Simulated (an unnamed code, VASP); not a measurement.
# Ta2N: VASP beside the unnamed code

INCAR

```
PREC = Accurate ; ENCUT = 600
EDIFF = 1E-7 ; ISMEAR = 0
SIGMA = 0.1 ; LREAL = False
LASPH = True ; NELM = 60
ALGO = Normal ; ISIF = 3
LWAVE = False ; LCHARG = False
GGA = CA ; IBRION = 2
NSW = 100 ; EDIFFG = -0.002
```

KPOINTS

```
Automatic mesh
0
Gamma
  15 15 10
```

File POSCAR:

```
Ta2N
1.0
    3.0676288313     -0.0000000028      0.0000000000
   -1.5338144132      2.6566444987      0.0000000000
    0.0000000000      0.0000000000      4.7771565686
Ta N
2 1
Direct
    0.6666666667      0.3333333333      0.7479701696
    0.3333333333      0.6666666667      0.2520298304
    0.0000000000      0.0000000000      0.0000000000
```

Input for the unnamed code:

```yaml
crystal:
  lattice:
    - [3.0676288313, -2.8e-09, 0.0]
    - [-1.5338144132, 2.6566444987, 0.0]
    - [0.0, 0.0, 4.7771565686]
  atoms:
    - { symbol: Ta, position: [0.6666666667, 0.3333333333, 0.7479701696] }
    - { symbol: Ta, position: [0.3333333333, 0.6666666667, 0.2520298304] }
    - { symbol: "N", position: [0.0, 0.0, 0.0] }
basis:
  ecutwfc: 420
kpoints:
  mp_grid: { grid: [15, 15, 10] }
hamiltonian:
  xc: lda
  pseudopotentials: { kind: paw, paw: { folder: soft_1 } }
scf:
  occupations: { method: gaussian, width: 0.1 }
output:
  forces: true
  stress: true
  eigenvalues: true
  write_density: true
  write_potential: true
  elf: true
  volumetric_format: npy
relax:
  adjacent_minimum: "off"
  f_tol: 0.002
  max_steps: 80
  cell: { stress_tol: 0.02 }
```

Alike in both runs: task relaxation of cell and atoms; functional LDA; k mesh 15 × 15 × 10; occupations gaussian, width 0.1 eV; no spin polarisation.

|  | VASP | unnamed code |
| --- | --- | --- |
| version | VASP 6.6.1 | unnamed code |
| potentials or method | VASP PAW LDA potentials, release 64 (Ta_pv, N) | scalar-relativistic, plane waves, PAW |
| plane-wave cutoff (eV) | 600 | 420 |
| valence electrons in the cell | 27 | 31 |

```tsv
	VASP	unnamed code	unnamed code less VASP
gap on the k mesh at the Fermi level, each at its own relaxed structure (eV)	none	none	-
relaxed volume (Å³/atom)	13.02	12.96	-0.062
relaxed length of the cell vector where the two differ most in proportion (Å)	3.067	3.062	-0.0053
```

The unnamed code warns that its potentials were made for another functional, while VASP's fit it. LDA's correlation is that of Perdew and Zunger in VASP and of Perdew and Wang (1992) in the unnamed code. A gap of «none» marks a metal or a gap that the smearing closes. VASP's potentials hold 27 valence electrons a cell and the unnamed code's 31, so a difference there can come from the potentials and not from the codes.

Neither program's run includes spin-orbit coupling.

Time and hardware:

|  | VASP | unnamed code |
| --- | --- | --- |
| wall time | not given | 14 s |
| run on | 1 core | 4 threads |
| processor | AMD EPYC 7R13 (Zen 3) | Arm Neoverse V2 |
| launch command | `mpirun -np 1 vasp_std > vasp.out` | `dft run input.yaml --threads 4 --pin off --max-ram 10240MiB --backend cpu --events-out ev --progress --plain --runs-dir out` |

Each run was timed once on a shared host, so it is rough. The unnamed code's time covers its whole relaxation, of 7 steps. The unnamed code was a development build. These times show the scale of the cost.
